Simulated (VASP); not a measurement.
Write the native input for VASP 6.6.1 that does the following.

- Task: single point
- Functional: PBE
- Potentials or basis: VASP PAW PBE potentials, release 64 (Te, Mo_sv, Pt)
- Cutoff: 520 eV
- k mesh: 3 × 3 × 3
- Occupations: gaussian, width 0.1 eV
- Spin: collinear spin
- Starting moments: [0.0, 0.0, 0.0, 1.0, 0.0] μB
- Dipole correction: no
- Further INCAR settings: ALGO = Normal; EDIFF = 1e-06; NBANDS = 33

The structure of Te3MoPt lies in POSCAR:

```
Te3MoPt
1.0
    3.1864122398      1.8396759644      3.8853322144
   -3.1864122398      1.8396759644      3.8853322144
    0.0000000000     -3.6793519288      3.8853322144
Te Mo Pt
3 1 1
Direct
    0.5000000000      0.5000000000      0.0000000000
    0.0000000000      0.5000000000      0.5000000000
    0.5000000000      0.0000000000      0.5000000000
    0.5000000000      0.5000000000      0.5000000000
    0.0000000000      0.0000000000      0.0000000000
```

The cell was generated, and may not be a known phase.

One way to write it, as run:

INCAR

```
  PREC = Accurate
  ENCUT = 520
  EDIFF = 1E-6
  ISMEAR = 0
  SIGMA = 0.1
  LREAL = F
  LASPH = T
  NELM = 150
  ALGO = Normal
  ISIF = 2
  LWAVE = F
  LCHARG = F
  ISPIN = 2
  MAGMOM = 0 0 0 1 0
  LORBIT = 11
  LMAXMIX = 4
  GGA = PE
  NBANDS = 33
```

KPOINTS

```
Automatic mesh
0
Gamma
  3 3 3
```

Potentials or basis: VASP PAW PBE potentials, release 64 (Te, Mo_sv, Pt).

Run with:

```bash
$ cat potpaw_PBE.64/Te/POTCAR potpaw_PBE.64/Mo_sv/POTCAR potpaw_PBE.64/Pt/POTCAR > POTCAR
$ mpirun -np 1 vasp_std > vasp.out
```

It gave:

* Pressure: 0.2 GPa
* Band gap on the k mesh: zero (filled and empty bands overlap)
* Net moment: 0.00 μB per cell
* Valence electrons inside the program's atomic spheres: Te 3.33; Mo 12.46; Pt 8.89

Caveat: the k points lie up to 0.42 Å⁻¹ apart; spin-orbit coupling is left out, which moves the levels of the heavy elements.

Run time: 99 s on 1 thread of Intel(R) Xeon(R) Platinum 8488C (Sapphire Rapids), on a shared host, peak memory 0.3 GiB.
